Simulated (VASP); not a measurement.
Here is a VASP 6.6.1 calculation.

File INCAR:

```
ALGO = Normal
EDIFF = 1E-6
ENCUT = 520
GGA = PE
GGA_COMPAT = False
ISIF = 2
ISMEAR = -1
LASPH = True
LCHARG = False
LREAL = False
LWAVE = False
NBANDS = 57
NELM = 120
PREC = Accurate
SIGMA = 0.05
```

The input KPOINTS:

```
k-points
0
Gamma
  3 2 2
```

POSCAR

```
HPbNO4
1.0
    4.1204000000     -0.0008100000     -0.0112000000
    0.0040400000      6.4272200000      0.0536000000
    0.0279100000      3.2070700000      7.7499400000
H Pb N O
2 2 2 8
Direct
    0.8948050149      0.2061428064      0.4978000555
    0.4213183739      0.7817065422      0.5056495012
    0.3946575399      0.3086572213      0.7067394247
    0.8945768451      0.6920500168      0.2926078627
    0.6326549038      0.2001462626      0.2089625075
    0.1334786368      0.8001414061      0.7906504284
    0.9054571799      0.3253303643      0.5461447976
    0.5378731166      0.3923322574      0.1932851312
    0.5364558663      0.1137889520      0.1047847103
    0.8409071099      0.0897709792      0.3273976876
    0.4080409556      0.6664048252      0.4583579692
    0.0384586249      0.6120633692      0.8079665314
    0.0368833295      0.8842605849      0.8964355499
    0.3351828390      0.9071803741      0.6731860091
```

Potentials or basis: VASP PAW PBE potentials, release 64 (H, Pb_d, N, O).

Launch:

```sh
$ cat potpaw_PBE.64/H/POTCAR potpaw_PBE.64/Pb_d/POTCAR potpaw_PBE.64/N/POTCAR potpaw_PBE.64/O/POTCAR > POTCAR
$ mpirun -np 1 vasp_std > vasp.out
```

Task: Estimate the largest force.

Result: 2.404 eV/Å.

Task: Predict the band gap on the k mesh.

Result: 3.19 eV (least direct gap 3.20 eV).

Forces on the atoms (eV/Å):
```
H    0.093  0.429 -0.005
H   -0.141  0.745  0.421
Pb  -0.051 -0.066  0.229
Pb   0.012 -0.137 -0.072
N    0.268 -0.355 -0.598
N    0.026  1.227  1.202
O   -0.014 -0.338 -0.144
O   -0.089  0.306  0.230
O    0.034  0.008  0.353
O   -0.240 -0.034  0.057
O    0.083 -0.624 -0.511
O   -0.700 -2.296 -0.135
O    0.075  0.569 -0.184
O    0.644  0.566 -0.844
```

Caveat: the k points lie up to 0.53 Å⁻¹ apart; the standard files for N, O and F lose accuracy on very short bonds; spin-orbit coupling is left out, which moves the levels of the heavy elements; forces of over 1 eV/Å act on the atoms, so gaps and moduli don't describe the material at rest. A k mesh can miss the band edges.

Timing: the PBE single point behind this (14 atoms in its input) needed 4.5 min on one MPI rank of Intel Xeon 8481C. The host was shared with other jobs.
